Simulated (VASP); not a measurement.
# Cu: single point with PBEsol

The system is Cu.

```xyz
1
Lattice="1.3503 0.7796 1.7436 -1.3503 0.7796 1.7436 0.0000 -1.5592 1.7436" Properties=species:S:1:pos:R:3 pbc="T T T"
Cu    0.0000    0.0000    0.0000
```

* Program: VASP 6.6.1
* Task: single point
* Functional: PBEsol
* Potentials or basis: VASP PAW PBE potentials, release 64 (Cu)
* Cutoff: 600 eV
* k mesh: 9 × 9 × 9
* Occupations: gaussian, width 0.1 eV
* Spin: no spin polarisation

```
Pressure               : 14.7 GPa
Band gap on the k mesh : zero (an odd number of electrons rules out a gap without spin polarisation)
```

Stress tensor (GPa, compression positive):
```
 2.99  0.00  0.00
 0.00  2.99  0.00
 0.00  0.00 38.23
```

Levels at points of the mesh, in eV from the Fermi level:
```csv
k point,band 3,band 4,band 5,band 6,band 7,band 8,band 9,band 10
"(0.00, 0.00, 0.00)",-3.91,-2.24,-1.97,-1.97,21.42,23.07,23.07,26.20
```

Run time: 7.4 s on 1 thread of Intel(R) Xeon(R) Platinum 8488C (Sapphire Rapids), on a shared host, peak memory 0.13 GiB.

Caveat: the cell stands under pressure; the PAW data sets were made with another functional, which shifts forces and pressure a little.
